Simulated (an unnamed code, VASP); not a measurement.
## MgSe in VASP and in the unnamed code

```
CELL_PARAMETERS angstrom
0.00000 2.75991 2.75994
2.73736 0.00000 2.75994
2.73736 2.75991 0.00000
ATOMIC_POSITIONS crystal
Mg 0.00000 0.00000 0.00000
Se 0.50000 0.50000 0.50000
```

Alike in both runs: functional PBE; k mesh 5 × 5 × 5; occupations gaussian, width 0.15 eV; no spin polarisation.

The unnamed code relaxed the structure, and its values are those at the end. VASP's run is a single point on that final structure, the one shown.

|  | VASP | unnamed code |
| --- | --- | --- |
| version | VASP 6.6.1 | unnamed code |
| potentials or method | VASP PAW PBE potentials, release 64 (Mg, Se), cutoff 600 eV | scalar-relativistic, plane waves, PAW |
| valence electrons in the cell | 8 | 26 |

|  | VASP | unnamed code | unnamed code less VASP |
| --- | --- | --- | --- |
| gap on the k mesh at the Fermi level (eV) | 2.12 | 2.15 | +0.023 |
| least direct gap on the mesh (eV) | 2.38 | 2.40 | +0.011 |
| pressure (GPa) | 0.1 | 0.2 | +0.12 |

VASP's potentials hold 8 valence electrons a cell and the unnamed code's 26, so a difference there can come from the potentials and not from the codes.

Time and hardware:

|  | VASP | unnamed code |
| --- | --- | --- |
| wall time | not given | 9.2 s |
| run on | 1 core | 1 thread |
| processor | Intel Xeon Platinum 8259CL (Skylake/Cascade Lake) | AMD EPYC 9R45 (Zen 5) |
| launch command | `mpirun -np 1 vasp_std > vasp.out` | `dft run input.yaml --threads 1 --pin off --max-ram 2560MiB --backend cpu --events-out ev --progress --plain --runs-dir out` |

Each time is that of a single run on a host shared with other jobs, which can slow it. The unnamed code's time covers its whole relaxation, of 13 steps. The unnamed code was a development build. These times show the scale of the cost.
